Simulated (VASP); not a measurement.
A run of VASP 6.6.1 is set up as follows.

The input POSCAR:

```
W
1.0
   -1.5823450000      1.5823450000      1.5823450000
    1.5823450000     -1.5823450000      1.5823450000
    1.5823450000      1.5823450000     -1.5823450000
W
1
Direct
    0.0000000000      0.0000000000      0.0000000000
```

The input INCAR.step1:

```
SYSTEM = W
PREC = Accurate ; ENCUT = 550
ISMEAR = 1 ; SIGMA = 0.25
LREAL = .FALSE. ; LASPH = .TRUE.
NELM = 120 ; NBANDS = 13
GGA = PE ; ALGO = Normal
EDIFF = 1E-5 ; LWAVE = .TRUE.
LCHARG = .FALSE. ; GGA_COMPAT = .FALSE.
```

The input INCAR.step2:

```
SYSTEM = W
PREC = Accurate ; ENCUT = 550
EDIFF = 1E-6 ; ISMEAR = 1
SIGMA = 0.25 ; LREAL = .FALSE.
LASPH = .TRUE. ; NELM = 120
ALGO = Normal ; ISIF = 2
LWAVE = .FALSE. ; LCHARG = .TRUE.
METAGGA = R2SCAN ; LMIXTAU = .TRUE.
LELF = .TRUE. ; LVHAR = .TRUE.
NBANDS = 13 ; ISTART = 1
GGA_COMPAT = .FALSE.
```

File KPOINTS:

```
Automatic mesh
0
G
  9 9 9
  0 0 0
```

Potentials or basis: VASP PAW PBE potentials, release 64 (W_sv).

Run with:

```bash
$ cat potpaw_PBE.64/W_sv/POTCAR > POTCAR
$ cp INCAR.step1 INCAR
$ mpirun -np 1 vasp_std > vasp.out
$ cp INCAR.step2 INCAR
$ mpirun -np 1 vasp_std > vasp.out
```

Problem. What does it give for the pressure?

Solution. 2.5 GPa.

Problem. Estimate the band gap on the k mesh.

Solution. Zero (bands 7 and 8 overlap by 5.42 eV).

Caveat: the PAW data sets were made with another functional, which shifts forces and pressure a little; spin-orbit coupling is left out, which moves the levels of the heavy elements.

Cost: the r2SCAN single point behind this took 26 s of wall time on one MPI rank of Intel Xeon 8481C. The host was shared, so the time is rough.
